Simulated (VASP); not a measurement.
Wanted: the native input for a VASP 6.6.1 run.

- Task: single point
- Functional: LDA
- Potentials or basis: VASP PAW LDA potentials, release 64 (Ga_d, N)
- Cutoff: 520 eV
- k mesh: 12 × 12 × 1
- Occupations: gaussian, width 0.02 eV
- Spin: no spin polarisation
- Dipole correction: yes
- Further INCAR settings: ALGO = Normal; EDIFF = 1e-06; NBANDS = 16; NELMDL = -8

The structure of GaN lies in POSCAR:

```
GaN
1.0
    3.1600000000      0.0000000000      0.0000000000
   -1.5800000000      2.7366402760      0.0000000000
    0.0000000000      0.0000000000     28.0000000000
Ga N
1 1
Direct
    0.3333333333      0.6666666667      0.5076607143
    0.6666666667      0.3333333333      0.4923392857
```

These files were run (other wordings do the same):

INCAR

```
PREC = Accurate ; ENCUT = 520
EDIFF = 1E-6 ; ISMEAR = 0
SIGMA = 0.02 ; LREAL = False
LASPH = True ; NELM = 120
ALGO = Normal ; ISIF = 2
LWAVE = False ; LCHARG = True
LDIPOL = True ; IDIPOL = 3
DIPOL = 0.5 0.5 0.500 ; LELF = True
LVHAR = True ; LVACPOTAV = True
NBANDS = 16 ; GGA_COMPAT = False
NELMDL = -8
```

KPOINTS

```
Automatic mesh
0
Gamma
  12 12 1
```

Potentials or basis: VASP PAW LDA potentials, release 64 (Ga_d, N).

Command:

```sh
$ cat potpaw_LDA.64/Ga_d/POTCAR potpaw_LDA.64/N/POTCAR > POTCAR
$ mpirun -np 1 vasp_std > vasp.out
```

Results of the run:

```
Largest force          : 1.985 eV/Å
Band gap on the k mesh : 1.90 eV
```

Wall time 2.1 min on 1 thread of Intel(R) Xeon(R) Processor (Emerald Rapids), on a shared host, peak memory 0.29 GiB.
